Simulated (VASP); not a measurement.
# W2C3 (Cmmm) in VASP: settings compared, part 2 of 2

VASP 6.6.1. Earlier steps stand in the parts before.

## Step 4: Single point, r2SCAN

This run uses another cell than the first one, of 10.69 Å³/atom.

Contents of POSCAR:

```
W2C3
1.0
    2.8509597632     -3.1307081836      0.0000000000
    2.8509597632      3.1307081836      0.0000000000
    0.0000000000      0.0000000000      2.9938940528
W C
2 3
Direct
    0.5000000000      0.0000000000      0.5000000000
    0.0000000000      0.5000000000      0.5000000000
    0.6141010245      0.3858989755      0.0000000000
    0.3858989755      0.6141010245      0.0000000000
    0.0000000000      0.0000000000      0.5000000000
```

Contents of INCAR.step1:

```
SYSTEM = W2C3
  ALGO = Normal
  EDIFF = 1E-5
  ENCUT = 660
  GGA = PE
  GGA_COMPAT = .FALSE.
  ISMEAR = 0
  LASPH = .TRUE.
  LCHARG = .FALSE.
  LREAL = .FALSE.
  LWAVE = .TRUE.
  NBANDS = 28
  NELM = 120
  PREC = Accurate
  SIGMA = 0.1
```

Contents of INCAR.step2:

```
SYSTEM = W2C3
  ALGO = Normal
  EDIFF = 1E-6
  ENCUT = 660
  GGA_COMPAT = .FALSE.
  ISIF = 2
  ISMEAR = 0
  ISTART = 1
  LASPH = .TRUE.
  LCHARG = .FALSE.
  LMIXTAU = .TRUE.
  LREAL = .FALSE.
  LWAVE = .FALSE.
  METAGGA = R2SCAN
  NBANDS = 28
  NELM = 120
  PREC = Accurate
  SIGMA = 0.1
```

Contents of KPOINTS:

```
k-points
0
G
  8 8 10
  0 0 0
```

On the command line:

```bash
> cat potpaw_PBE.64/W_sv/POTCAR potpaw_PBE.64/C/POTCAR > POTCAR
> cp INCAR.step1 INCAR
> mpirun -np 1 vasp_std > vasp.out
> cp INCAR.step2 INCAR
> mpirun -np 1 vasp_std > vasp.out
```

It took 12 min on 1 thread of Oxide Virtual Turin-like, shared host; peak memory 0.31 GiB.

Results (log left out):

```yaml
Free_energy: -129.3487 eV
Pressure: -2.4 GPa
Largest_force: 0.016 eV/Å
Band_gap_on_the_k_mesh: zero (bands 20 and 21 overlap by 2.57 eV)
```

Forces on the atoms (eV/Å):
```
W    0.000  0.000  0.000
W    0.000  0.000  0.000
C    0.000  0.016  0.000
C    0.000 -0.016  0.000
C    0.000  0.000  0.000
```

Stress tensor (GPa, compression positive):
```
-4.53  0.00  0.00
 0.00 -1.90  0.00
 0.00  0.00 -0.89
```

Levels at points of the mesh, in eV from the Fermi level:
```csv
k point,band 18,band 19,band 20,band 21,band 22,band 23
"(0.00, 0.00, 0.00)",-1.25,-1.11,-0.91,0.58,1.41,1.52
"(0.50, 0.00, 0.00)",-1.53,-1.08,-0.65,0.62,1.06,1.32
"(0.50, 0.50, 0.00)",-2.17,-1.20,2.13,2.34,2.46,2.77
"(0.00, 0.00, 0.50)",-1.09,-1.01,-0.75,0.38,1.28,1.98
"(0.50, 0.00, 0.50)",-2.79,-1.84,-0.39,-0.16,2.76,3.44
"(0.50, 0.50, 0.50)",-3.51,-3.12,-0.34,0.76,2.98,4.14
```

Caveat: the PAW data sets were made with another functional, which shifts forces and pressure a little; spin-orbit coupling is left out, which moves the levels of the heavy elements.

## Step 5: Single point, PBE

Contents of INCAR:

```
ALGO = Normal ; EDIFF = 1E-6
ENCUT = 600 ; GGA = PE
GGA_COMPAT = False ; ISIF = 2
ISMEAR = 0 ; LASPH = True
LCHARG = False ; LREAL = False
LWAVE = False ; NBANDS = 51
NELM = 120 ; PREC = Accurate
SIGMA = 0.2
```

Contents of KPOINTS:

```
k-points
0
Gamma
  8 6 4
```

Contents of POSCAR:

```
W2C3
1.0
    0.0000000000      0.0000000000      2.9938940528
    2.8509597632     -3.1307081836      0.0000000000
    5.7019195265      6.2614163673      0.0000000000
W C
4 6
Direct
    0.5000000000      0.5000000000      1.0000000000
    0.5000000000      0.5000000000      0.5000000000
    0.5000000000      1.0000000000      0.2500000000
    0.5000000000      1.0000000000      0.7500000000
    0.0000000000      0.6141010245      0.1929494877
    0.0000000000      0.6141010245      0.6929494877
    0.0000000000      0.3858989755      0.3070505123
    0.0000000000      0.3858989755      0.8070505123
    0.5000000000      1.0000000000      0.0000000000
    0.5000000000      1.0000000000      0.5000000000
```

On the command line:

```bash
> cat potpaw_PBE.64/W_sv/POTCAR potpaw_PBE.64/C/POTCAR > POTCAR
> mpirun -np 1 vasp_std > vasp.out
```

Wall time 8.5 min (1 thread of Oxide Virtual Turin-like, shared host); peak memory 0.43 GiB.

The run converged. Its results:

- Free energy: -100.9021 eV
- Pressure: 0.6 GPa
- Largest force: 0.046 eV/Å
- Band gap on the k mesh: zero (bands 40 and 41 overlap by 1.18 eV)

Forces on the atoms (eV/Å):
```
W    0.000  0.000  0.000
W    0.000  0.000  0.000
W    0.000  0.000  0.000
W    0.000  0.000  0.000
C   -0.007 -0.045  0.000
C   -0.007 -0.045  0.000
C    0.007  0.045  0.000
C    0.007  0.045  0.000
C    0.000  0.000  0.000
C    0.000  0.000  0.000
```

Stress tensor (GPa, compression positive):
```
0.30 0.05 0.00
0.05 1.20 0.00
0.00 0.00 0.43
```

Levels at points of the mesh, in eV from the Fermi level:
```tsv
k point	band 38	band 39	band 40	band 41	band 42	band 43
(0.00, 0.00, 0.00)	-0.95	-0.74	-0.60	0.56	0.63	1.06
(0.50, 0.00, 0.00)	-0.81	-0.80	-0.39	-0.15	0.50	1.29
(0.00, 0.50, 0.00)	-0.98	-0.60	0.63	1.06	1.24	2.12
(0.50, 0.50, 0.00)	-1.73	-0.39	-0.33	-0.15	0.67	2.61
(0.00, 0.00, 0.50)	-1.27	-0.22	-0.22	0.07	0.07	1.44
(0.50, 0.00, 0.50)	-0.64	-0.30	-0.30	-0.10	-0.10	1.22
(0.00, 0.50, 0.50)	-1.20	0.08	0.08	1.38	1.38	1.62
(0.50, 0.50, 0.50)	-1.78	-0.07	-0.07	0.12	0.12	2.55
```

Caveat: spin-orbit coupling is left out, which moves the levels of the heavy elements.

## Step 6: Relaxation of cell and atoms, PBE

This run uses another cell than the first one, of 10.67 Å³/atom.

Contents of INCAR:

```
SYSTEM = W2C3
ALGO = Normal
EDIFF = 1E-7
EDIFFG = -0.01
ENCUT = 600
GGA = PE
GGA_COMPAT = .FALSE.
IBRION = 2
ISIF = 3
ISMEAR = 0
LASPH = .TRUE.
LCHARG = .FALSE.
LREAL = .FALSE.
LWAVE = .FALSE.
NELM = 120
NELMIN = 4
NSW = 100
PREC = Accurate
SIGMA = 0.1
```

Contents of KPOINTS:

```
k-points
0
G
  8 8 10
  0 0 0
```

Contents of POSCAR:

```
W2C3
1.0
    2.8560713453     -3.1220264255      0.0000000000
    2.8560713453      3.1220264255      0.0000000000
    0.0000000000      0.0000000000      2.9916291681
W C
2 3
Direct
    0.5000000000      0.0000000000      0.5000000000
    0.0000000000      0.5000000000      0.5000000000
    0.6145799920      0.3854200080      0.0000000000
    0.3854200080      0.6145799920      0.0000000000
    0.0000000000      0.0000000000      0.5000000000
```

Potentials or basis: VASP PAW PBE potentials, release 64 (W_sv, C).

On the command line:

```bash
> cat potpaw_PBE.64/W_sv/POTCAR potpaw_PBE.64/C/POTCAR > POTCAR
> mpirun -np 1 vasp_std > vasp.out
```

Run time: 18 min. Hardware: 1 thread of Oxide Virtual Turin-like, shared host; peak memory 0.27 GiB.

The run converged. Its results:

```
Free energy                           : -50.4315 eV
Relaxed volume                        : 10.71 Å³/atom
Relaxed cell                          : a = 4.237 Å, b = 4.237 Å, c = 2.996 Å, α = 90.00°, β = 90.00°, γ = 95.36°
Space group after relaxing (to 0.1 Å) : Cmmm (No. 65)
Energy gained by relaxing             : 0.2 meV/atom
Ionic steps                           : 8
Pressure after relaxing               : 0.0 GPa
Largest force after relaxing          : 0.008 eV/Å
Band gap on the k mesh                : zero (bands 20 and 21 overlap by 2.56 eV)
```

Forces in eV/Å, atoms in the order of the input:
```
W    0.000  0.000  0.000
W    0.000  0.000  0.000
C    0.000  0.008  0.000
C    0.000 -0.008  0.000
C    0.000  0.000  0.000
```

Stress tensor (GPa, compression positive):
```
 0.03  0.00  0.00
 0.00  0.02  0.00
 0.00  0.00 -0.08
```

Step by step:
```csv
step,energy change (eV),largest force (eV/Å),pressure (GPa),volume (Å³)
1,0.0000,0.0706,0.95,53.35
2,0.0009,0.0369,-1.79,53.84
3,-0.0007,0.0271,-0.16,53.55
4,-0.0010,0.0315,0.04,53.54
5,-0.0010,0.0339,0.05,53.54
6,-0.0010,0.0596,-0.09,53.56
7,-0.0010,0.0106,-0.02,53.55
8,-0.0010,0.0078,-0.01,53.55
```

Final structure:
```
CELL_PARAMETERS angstrom
2.85248 -3.13250 0.00000
2.85248 3.13250 0.00000
0.00000 0.00000 2.99646
ATOMIC_POSITIONS crystal
W 0.50000 0.00000 0.50000
W 0.00000 0.50000 0.50000
C 0.61414 0.38586 0.00000
C 0.38586 0.61414 0.00000
C 0.00000 0.00000 0.50000
```

Levels at points of the mesh, in eV from the Fermi level:
```tsv
k point	band 16	band 17	band 18	band 19	band 20	band 21	band 22	band 23	band 24
(0.00, 0.00, 0.00)	-2.90	-2.27	-1.22	-0.96	-0.75	0.54	1.35	1.51	1.58
(0.50, 0.00, 0.00)	-3.77	-1.82	-1.44	-0.99	-0.61	0.62	1.04	1.22	3.35
(0.50, 0.50, 0.00)	-3.10	-2.63	-2.07	-1.15	2.10	2.26	2.37	2.63	2.70
(0.00, 0.00, 0.50)	-1.36	-1.27	-1.00	-0.82	-0.81	0.47	1.27	2.00	3.31
(0.50, 0.00, 0.50)	-3.21	-2.88	-2.60	-1.74	-0.39	-0.17	2.59	3.30	3.81
(0.50, 0.50, 0.50)	-4.26	-4.17	-3.33	-2.90	-0.33	0.65	2.86	3.90	4.13
```

Caveat: spin-orbit coupling is left out, which moves the levels of the heavy elements.

## Step 7: Summary

| task | level | cell | k mesh | cutoff (eV) | smearing | gap on the mesh (eV) | pressure (GPa) | largest force (eV/Å) |
| --- | --- | --- | --- | --- | --- | --- | --- | --- |
| single point | PBE | a = 4.030, b = 4.030, c = 5.158 Å, angles 90.0, 90.0, 113.0°, 5 atoms, atomic positions A | 4 × 4 × 4 | 600 | gaussian 0.2 eV | none | 0.3 | 0.05 |
| single point | PBE | a = 4.205, b = 4.205, c = 3.033 Å, angles 90.0, 90.0, 94.7°, 5 atoms, atomic positions B | 4 × 4 × 6 | 600 | gaussian 0.1 eV | none | 1.1 | 0.04 |
| single point | r2SCAN | a = 4.234, b = 4.234, c = 2.994 Å, angles 90.0, 90.0, 95.4°, 5 atoms, atomic positions C | 8 × 8 × 10 | 660 | gaussian 0.1 eV | none | -2.4 | 0.02 |
| single point | PBE | a = 2.994, b = 4.234, c = 8.469 Å, angles 95.4, 90.0, 90.0°, 10 atoms, atomic positions D | 8 × 6 × 4 | 600 | gaussian 0.2 eV | none | 0.6 | 0.05 |
| relaxation of cell and atoms | PBE | relaxed from a = 4.231, b = 4.231, c = 2.992 Å, angles 90.0, 90.0, 95.1°, 5 atoms, atomic positions E | 8 × 8 × 10 | 600 | gaussian 0.1 eV | none | 0.0 | 0.01 |

Alike in all rows: potentials or basis VASP PAW PBE potentials, release 64 (W_sv, C); no spin polarisation.

Caveats: some runs use coarse meshes; spin-orbit coupling is left out, which moves the levels of the heavy elements; the PAW data sets were made with another functional, which shifts forces and pressure a little (at least some runs).

Absolute energies hang on the potentials; compare differences alone.
